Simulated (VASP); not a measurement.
# CaIrC4N4 (P4/mmm) in VASP: notebook

The runs below take CaIrC4N4 through single point, with PBE.

All numbers are computed with VASP 6.6.1; they aren't measurements. Logs are shortened: lines on timing, memory, paths and dates and some standing lists are left out, and cuts for length are marked.

## 1. The cell of the first run

The structure is tetragonal, space group P4/mmm (No. 123). The conventional cell has a = 7.491 Å, b = 7.491 Å, c = 4.181 Å, α = 90.00°, β = 90.00°, γ = 90.00°. Ca (site symmetry 4/mmm) has 4 N at 2.21 Å within 2.9 Å. Within 2.5 Å of Ir (site symmetry 4/mmm) lie 4 C at 1.92 Å. C (site symmetry m2m) has 1 N at 1.17 Å within 1.6 Å. N (site symmetry m2m) has 1 C at 1.17 Å within 1.6 Å.

## 2. Single point, PBE, collinear spin

INCAR reads:

```
ALGO = Normal
EDIFF = 1E-7
ENCUT = 520
GGA = PE
ISIF = 2
ISMEAR = 0
ISPIN = 2
LASPH = T
LCHARG = F
LMAXMIX = 4
LORBIT = 11
LREAL = F
LWAVE = F
MAGMOM = 0 1 0 0 0 0 0 0 0 0
NBANDS = 42
NELM = 150
PREC = Accurate
SIGMA = 0.1
```

KPOINTS reads:

```
k-points
0
Gamma
  2 2 4
```

POSCAR reads:

```
CaIrC4N4
1.0
    7.4910892400      0.0000000000      0.0000000000
    0.0000000000      7.4910892400      0.0000000000
    0.0000000000      0.0000000000      4.1813250200
Ca Ir C N
1 1 4 4
Direct
    0.5000000000      0.5000000000      0.0000000000
    0.0000000000      0.0000000000      0.0000000000
    0.1809514800      0.8190485200      0.0000000000
    0.8190485200      0.1809514800      0.0000000000
    0.1809514800      0.1809514800      0.0000000000
    0.8190485200      0.8190485200      0.0000000000
    0.2913913500      0.7086086500      0.0000000000
    0.7086086500      0.2913913500      0.0000000000
    0.2913913500      0.2913913500      0.0000000000
    0.7086086500      0.7086086500      0.0000000000
```

Potentials or basis: VASP PAW PBE potentials, release 64 (Ca_sv, Ir, C, N).

Launch:

```sh
$ cat potpaw_PBE.64/Ca_sv/POTCAR potpaw_PBE.64/Ir/POTCAR potpaw_PBE.64/C/POTCAR potpaw_PBE.64/N/POTCAR > POTCAR
$ mpirun -np 1 vasp_std > vasp.out
```

OUTCAR:

```text
EDIFF = 1E-7
   ENCUT = 520
   GGA = PE
   ISIF = 2
   ISMEAR = 0
   ISPIN = 2
   LASPH = T
   LORBIT = 11
   LREAL = F
   NELM = 150
   PREC = Accurate

 ion  position               nearest neighbor table
   1  0.500  0.500  0.000-   7 2.21   8 2.21   9 2.21  10 2.21
   2  0.000  0.000  0.000-   3 1.92   4 1.92   5 1.92   6 1.92
   3  0.181  0.819  0.000-   7 1.17   2 1.92
   4  0.819  0.181  0.000-   8 1.17   2 1.92
   5  0.181  0.181  0.000-   9 1.17   2 1.92
   6  0.819  0.819  0.000-  10 1.17   2 1.92
   7  0.291  0.709  0.000-   3 1.17   1 2.21
   8  0.709  0.291  0.000-   4 1.17   1 2.21
   9  0.291  0.291  0.000-   5 1.17   1 2.21
  10  0.709  0.709  0.000-   6 1.17   1 2.21

  LATTYP: Found a simple tetragonal cell.
 ALAT       =     7.4910892400
 C/A-ratio  =     0.5581731690

  Lattice vectors:

 A1 = (   7.4910892400,   0.0000000000,   0.0000000000)
 A2 = (   0.0000000000,   7.4910892400,   0.0000000000)
 A3 = (   0.0000000000,   0.0000000000,   4.1813250200)

Analysis of symmetry for initial positions (statically):
=====================================================================
 Subroutine PRICEL returns:
 Original cell was already a primitive cell.

 Routine SETGRP: Setting up the symmetry group for a
 simple tetragonal supercell.

 Subroutine GETGRP returns: Found 16 space group operations
 (whereof 16 operations were pure point group operations)
 out of a pool of 16 trial point group operations.

The static configuration has the point symmetry D_4h.

Analysis of symmetry for dynamics (positions and initial velocities):
=====================================================================
 Subroutine PRICEL returns:
 Original cell was already a primitive cell.

 Routine SETGRP: Setting up the symmetry group for a
 simple tetragonal supercell.

 Subroutine GETGRP returns: Found 16 space group operations
 (whereof 16 operations were pure point group operations)
 out of a pool of 16 trial point group operations.

The dynamic configuration has the point symmetry D_4h.

Analysis of structural, dynamic, and magnetic symmetry:
=====================================================================
 Subroutine PRICEL returns:
 Original cell was already a primitive cell.

 Routine SETGRP: Setting up the symmetry group for a
 simple tetragonal supercell.

 Subroutine GETGRP returns: Found 16 space group operations
 (whereof 16 operations were pure point group operations)
 out of a pool of 16 trial point group operations.

The overall configuration has the point symmetry D_4h.

 Subroutine INISYM returns: Found 16 space group operations
 (whereof 16 operations are pure point group operations),
 and found     1 'primitive' translations

----------------------------------------------------------------------------------------

                                     Primitive cell

  volume of cell :     234.6410

  direct lattice vectors                    reciprocal lattice vectors
     7.491089240  0.000000000  0.000000000     0.133491935  0.000000000  0.000000000
     0.000000000  7.491089240  0.000000000     0.000000000  0.133491935  0.000000000
     0.000000000  0.000000000  4.181325020     0.000000000  0.000000000  0.239158639

  length of vectors
     7.491089240  7.491089240  4.181325020     0.133491935  0.133491935  0.239158639

  position of ions in fractional coordinates (direct lattice)
     0.500000000  0.500000000  0.000000000
     0.000000000  0.000000000  0.000000000
     0.180951480  0.819048520  0.000000000
     0.819048520  0.180951480  0.000000000
     0.180951480  0.180951480  0.000000000
     0.819048520  0.819048520  0.000000000
     0.291391350  0.708608650  0.000000000
     0.708608650  0.291391350  0.000000000
     0.291391350  0.291391350  0.000000000
     0.708608650  0.708608650  0.000000000

  ion indices of the primitive-cell ions
   primitive index   ion index
                 1           1
                 2           2
                 3           3
                 4           4
                 5           5
[... 50 lines left out ...]
   NGXF,Y,Z  is equivalent  to a cutoff of  24.86, 24.86, 25.45 a.u.
 SYSTEM =  unknown system
   PREC   = accura    normal or accurate (medium, high low for compatibility)
   ISTART =      0    job   : 0-new  1-cont  2-samecut
   ICHARG =      2    charge: 1-file 2-atom 10-const
   ISPIN  =      2    spin polarized calculation?
   LNONCOLLINEAR =      F non collinear calculations
   LSORBIT =      F    spin-orbit coupling
   LASPH  =      T    aspherical Exc in radial PAW
   ENCUT  =  520.0 eV  38.22 Ry    6.18 a.u.  13.93 13.93  7.77*2*pi/ulx,y,z
   NELM   =    150;   NELMIN=  2; NELMDL= -5     # of ELM steps
   EDIFF  = 0.1E-06   stopping-criterion for ELM
   LREAL  =      F    real-space projection
   EDIFFG = 0.1E-05   stopping-criterion for IOM
   NSW    =      0    number of steps for IOM
   IBRION =     -1    ionic relax: 0-MD 1-quasi-New 2-CG
   NFREE  =      0    steps in history (QN), initial steepest desc. (CG)
   ISIF   =      2    stress and relaxation
   ISYM   =      2    0-nonsym 1-usesym 2-fastsym
   POTIM  = 0.5000    time-step for ionic-motion
   TEBEG  =    0.0;   TEEND  =   0.0 temperature during run
   PSTRESS=    0.0 pullay stress
   NELECT =      55.0000    total number of electrons
   NUPDOWN=      -1.0000    fix difference up-down
   EMIN   =  10.00;   EMAX   =-10.00  energy-range for DOS
   EFERMI =   0.00;   METHOD = LEGACY
   ISMEAR =     0;   SIGMA  =   0.10  broadening in eV -4-tet -1-fermi 0-gaus
   EFERMI_NEDOS =   21; number of points for ismear=-14 and -15
   IALGO  =     38    algorithm
   IMIX   =      4    mixing-type and parameters
     AMIX     =   0.40;   BMIX     =  1.00
     AMIX_MAG =   1.60;   BMIX_MAG =  1.00
  volume/ion in A,a.u.               =      23.46       158.34
  Fermi-wavevector in a.u.,A,eV,Ry     =   1.009395  1.907480 13.862678  1.018878
  Thomas-Fermi vector in A             =   2.142321
   LORBIT       =     11    0 simple, 1 ext, 2 COOP (PROOUT), +10 PAW based schemes
   GGA     = PE    functional components
   LHFCALC =     F    Hartree Fock is set to
   AEXX    =    0.0000 exact exchange contribution
   IVDW    =     0    specifies the selected vdW correction
   LEPSILON=     F    determine dielectric tensor
   LRPA    =     F    only Hartree local field effects (RPA)
 spin polarized calculation
 Gauss-broadening in eV      SIGMA  =   0.10
  energy-cutoff  :      520.00
  volume of cell :      234.64
 maximum number of plane-waves:      6344
 NGX is ok and might be reduce to    56

 number of electron      54.9999999 magnetization       0.9923011

 Free energy of the ion-electron system (eV)
  ---------------------------------------------------
  ext. energy  EPLUGINS =         0.00000000
  ---------------------------------------------------
  free energy    TOTEN  =       -79.91536353 eV

  energy without entropy =      -79.90341499  energy(sigma->0) =      -79.90938926

 E-fermi :  -2.3369     XC(G=0):  -6.6838

 val. band max:       -2.3796657621   @ k =   0.5000   0.0000   0.0000
 cond. band min:      -2.2910753972   @ k =   0.5000   0.5000   0.0000
 fundamental gap:      0.0885903649
 Fermi energy:        -2.3368942358

 spin component 1

 k-point     1 :       0.0000    0.0000    0.0000
  band No.  band energies     occupation
      1     -40.3845      1.00000
      2     -21.6808      1.00000
      3     -21.5359      1.00000
      4     -21.5359      1.00000
      5     -18.5389      1.00000
      6     -18.3865      1.00000
[... 367 lines left out ...]
     38       5.2740      0.00000
     39       5.3798      0.00000
 Fermi energy:        -2.3368942358

 spin component 2

 k-point     1 :       0.0000    0.0000    0.0000
  band No.  band energies     occupation
      1     -40.3858      1.00000
      2     -21.6821      1.00000
      3     -21.5360      1.00000
      4     -21.5360      1.00000
      5     -18.5051      1.00000
      6     -18.3521      1.00000
[... 367 lines left out ...]
     38       5.3884      0.00000
     39       5.4225      0.00000
 [bands above 39 left out]

------------------------ aborting loop because EDIFF is reached ----------------------------------------

  FORCE on cell =-STRESS in cart. coord.  units (eV):
  Direction    XX          YY          ZZ          XY          YZ          ZX
  --------------------------------------------------------------------------------------
  -------------------------------------------------------------------------------------
  Total       15.9647011     15.9647011      0.2628040      0.0000000      0.0000000      0.0000000
  in kB      109.0102927    109.0102927      1.7944800      0.0000000      0.0000000      0.0000000
  external PRESSURE =      73.2716885 kB  Pullay stress =       0.0000000 kB

 VOLUME and BASIS-vectors are now :
 -----------------------------------------------------------------------------
  energy-cutoff  :      520.00
  volume of cell :      234.64
      direct lattice vectors                 reciprocal lattice vectors
     7.491089240  0.000000000  0.000000000     0.133491935  0.000000000  0.000000000
     0.000000000  7.491089240  0.000000000     0.000000000  0.133491935  0.000000000
     0.000000000  0.000000000  4.181325020     0.000000000  0.000000000  0.239158639

 POSITION                                       TOTAL-FORCE (eV/Angst)
 -----------------------------------------------------------------------------------
      3.74554      3.74554      0.00000        -0.000000      0.000000      0.000000
      0.00000      0.00000      0.00000        -0.000000      0.000000      0.000000
      1.35552      6.13557      0.00000         0.820508     -0.820508     -0.000000
      6.13557      1.35552      0.00000        -0.820508      0.820508      0.000000
      1.35552      1.35552      0.00000         0.820508      0.820508     -0.000000
      6.13557      6.13557      0.00000        -0.820508     -0.820508      0.000000
      2.18284      5.30825      0.00000        -0.251274      0.251274      0.000000
      5.30825      2.18284      0.00000         0.251274     -0.251274     -0.000000
      2.18284      2.18284      0.00000        -0.251274     -0.251274      0.000000
      5.30825      5.30825      0.00000         0.251274      0.251274     -0.000000
 -----------------------------------------------------------------------------------
    total drift:                               -0.000000     -0.000000      0.000000

  FREE ENERGIE OF THE ION-ELECTRON SYSTEM (eV)
  ---------------------------------------------------
  free  energy   TOTEN  =       -79.9153635252 eV

  energy  without entropy=      -79.9034149889  energy(sigma->0) =      -79.90938926

 total charge

# of ion       s       p       d       tot
------------------------------------------
    1        2.044   5.903   0.290   8.236
    2        0.753   1.007   7.174   8.934
    3        0.963   1.674   0.000   2.637
    4        0.963   1.674   0.000   2.637
    5        0.963   1.674   0.000   2.637
    6        0.963   1.674   0.000   2.637
    7        1.314   2.598   0.000   3.912
    8        1.314   2.598   0.000   3.912
    9        1.314   2.598   0.000   3.912
   10        1.314   2.598   0.000   3.912
--------------------------------------------------
tot         11.905  24.000   7.464  43.370

 magnetization (x)

# of ion       s       p       d       tot
------------------------------------------
    1       -0.000  -0.000  -0.001  -0.002
    2        0.097   0.007   0.675   0.780
    3       -0.002  -0.005   0.000  -0.007
    4       -0.002  -0.005   0.000  -0.007
    5       -0.002  -0.005   0.000  -0.007
    6       -0.002  -0.005   0.000  -0.007
    7        0.001   0.023   0.000   0.023
    8        0.001   0.023   0.000   0.023
    9        0.001   0.023   0.000   0.023
   10        0.001   0.023   0.000   0.023
--------------------------------------------------
tot          0.092   0.077   0.674   0.843
```

Wall time 8.7 min (1 thread of Intel Xeon (Emerald Rapids), shared host); peak memory 0.47 GiB.

What came out:

* Free energy: -79.9154 eV
* Pressure: 7.3 GPa
* Largest force: 1.160 eV/Å
* Band gap on the k mesh: zero (filled and empty bands overlap)
* Net moment: 0.99 μB per cell
* Site moments: Ca -0.00; Ir +0.78; C -0.01; N +0.02 μB
* Valence electrons inside the program's atomic spheres: Ca 8.24; Ir 8.93; C 2.64; N 3.91

Forces on the atoms (eV/Å):
```
Ca   0.000  0.000  0.000
Ir   0.000  0.000  0.000
C    0.821 -0.821  0.000
C   -0.821  0.821  0.000
C    0.821  0.821  0.000
C   -0.821 -0.821  0.000
N   -0.251  0.251  0.000
N    0.251 -0.251  0.000
N   -0.251 -0.251  0.000
N    0.251  0.251  0.000
```

Caveat: the k points lie up to 0.42 Å⁻¹ apart; spin-orbit coupling is left out, which moves the levels of the heavy elements; forces of over 1 eV/Å act on the atoms, so gaps and moduli don't describe the material at rest.

(Part 1 of 2 ends here.)

The gap in the log of VASP goes by the Fermi energy; the results here count the filled bands.